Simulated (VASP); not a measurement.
Fe2O3: single point with PBE+D3(BJ)

The system is Fe2O3.

```
CELL_PARAMETERS angstrom
2.37454 1.37094 4.41766
-2.37454 1.37094 4.41766
0.00000 -2.74188 4.41766
ATOMIC_POSITIONS crystal
Fe 0.34547 0.34547 0.34547
Fe 0.15453 0.15453 0.15453
Fe 0.65453 0.65453 0.65453
Fe 0.84547 0.84547 0.84547
O 0.56373 0.25000 0.93627
O 0.25000 0.93627 0.56373
O 0.93627 0.56373 0.25000
O 0.43627 0.75000 0.06373
O 0.75000 0.06373 0.43627
O 0.06373 0.43627 0.75000
```

```yaml
Program: VASP 6.6.1
Task: single point
Functional: PBE
Dispersion: D3(BJ)
Potentials_or_basis: VASP PAW PBE potentials, release 64 (Fe, O)
Cutoff: 600 eV
k_mesh: 7 × 7 × 7
Occupations: fermi-dirac, width 0.05 eV
Spin: collinear spin, ferromagnetic start
Starting_moments: "[3.0, 3.0, 3.0, 3.0, 0.0, 0.0, 0.0, 0.0, 0.0, 0.0] μB"
Dipole_correction: no
Further_INCAR_settings: ALGO = Normal; EDIFF = 1e-06; NBANDS = 49
```

| Item | Value |
| --- | --- |
| Pressure | 1.5 GPa |
| Largest force | 0.040 eV/Å |
| Band gap on the k mesh | zero (filled and empty bands overlap) |
| Net moment | 4.00 μB per cell |
| Site moments | Fe +0.94; O +0.03 μB |
| Valence electrons inside the program's atomic spheres | Fe 7.41; O 5.02 |
| Dispersion energy per atom | -0.196 eV |

Forces in eV/Å, atoms in the order of the input:
```
Fe   0.000  0.000  0.040
Fe   0.000  0.000 -0.040
Fe   0.000  0.000 -0.040
Fe   0.000  0.000  0.040
O    0.010  0.017  0.000
O    0.010 -0.017  0.000
O   -0.020  0.000  0.000
O   -0.010 -0.017  0.000
O   -0.010  0.017  0.000
O    0.020  0.000  0.000
```

Levels at points of the mesh, in eV from the Fermi level:
Spin up:
| k point | band 32 | band 33 | band 34 | band 35 | band 36 | band 37 | band 38 | band 39 | band 40 | band 41 |
| --- | --- | --- | --- | --- | --- | --- | --- | --- | --- | --- |
| (0.00, 0.00, 0.00) | -1.50 | -1.01 | -0.59 | -0.54 | -0.54 | 0.47 | 0.47 | 0.63 | 0.63 | 2.30 |
Spin down:
| k point | band 30 | band 31 | band 32 | band 33 | band 34 | band 35 |
| --- | --- | --- | --- | --- | --- | --- |
| (0.00, 0.00, 0.00) | -0.68 | -0.68 | -0.33 | 0.31 | 0.31 | 0.46 |

Run time: 6.8 min on 1 thread of Intel(R) Xeon(R) 6975P-C (Granite Rapids), on a shared host, peak memory 0.53 GiB.

Caveat: semilocal functionals often make such compounds metallic where correlation or magnetic order opens a gap, which also shifts bond lengths; the run started ferromagnetic, and an antiferromagnetic order may lie lower in energy. With open d or f shells a metallic result of PBE can be an artefact of self-interaction; +U or a hybrid may open a gap.
